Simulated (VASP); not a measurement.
Crystal: Bi2Se3.

```xyz
5
Lattice="2.0715 1.1960 9.5453 -2.0715 1.1960 9.5453 0.0000 -2.3920 9.5453" Properties=species:S:1:pos:R:3 pbc="T T T"
Bi    0.0000    0.0000   17.1587
Bi    0.0000    0.0000   11.4773
Se    0.0000    0.0000   22.5738
Se    0.0000    0.0000    6.0622
Se    0.0000    0.0000    0.0000
```

* Program: VASP 6.6.1
* Task: relaxation of cell and atoms
* Functional: PBEsol
* Dispersion: D4
* Potentials or basis: VASP PAW PBE potentials, release 64 (Bi_d, Se)
* Cutoff: 500 eV
* k mesh: 8 × 8 × 8
* Occupations: fermi-dirac, width 0.05 eV
* Spin: no spin polarisation

At the start: pressure -1.6 GPa; volume 28.38 Å³/atom.

Q: Where does the relaxation end?

A: Over 17 steps the energy falls by 7.6 meV/atom and the volume is 27.09 Å³/atom (-4.5 %); space group R-3m (No. 166, to 0.1 Å) before and after.

Step by step:
```tsv
step	energy change (eV)	largest force (eV/Å)	pressure (GPa)	volume (Å³)
1	0.0000	0.1641	-1.62	141.89
2	-0.0170	0.3439	1.02	136.08
3	-0.0219	0.2563	0.13	137.89
4	-0.0282	0.1401	0.05	137.47
5	-0.0293	0.0904	0.00	137.21
6	-0.0306	0.0835	-0.05	137.17
7	-0.0338	0.0636	-0.19	137.02
8	-0.0364	0.0358	-0.46	136.74
9	-0.0372	0.0242	-0.34	136.44
10	-0.0379	0.0097	-0.17	135.99
11	-0.0378	0.0511	0.19	135.10
12	-0.0381	0.0273	-0.01	135.60
13	-0.0381	0.0287	0.00	135.58
14	-0.0381	0.0239	0.00	135.56
15	-0.0382	0.0106	0.00	135.52
16	-0.0382	0.0159	0.01	135.43
17	-0.0382	0.0049	0.01	135.47
```

Final structure:
```yaml
crystal:
  lattice:
    - [2.05027, 1.18372, 9.30309]
    - [-2.05027, 1.18372, 9.30309]
    - [0.00000, -2.36744, 9.30309]
  atoms:
    - { symbol: Bi, position: [0.59850, 0.59850, 0.59850] }
    - { symbol: Bi, position: [0.40150, 0.40150, 0.40150] }
    - { symbol: Se, position: [0.79133, 0.79133, 0.79133] }
    - { symbol: Se, position: [0.20867, 0.20867, 0.20867] }
    - { symbol: Se, position: [0.00000, 0.00000, 0.00000] }
```

Caveat: the PAW data sets were made with another functional, which shifts forces and pressure a little.

Cost: the PBEsol+D4 cell relaxation behind this (5 atoms in its input) needed 41 min of wall time on 8 MPI ranks of Intel Xeon Platinum 8488C (Sapphire Rapids). The command was `mpirun -np 8 vasp_std > vasp.out`. The host was shared with other jobs.
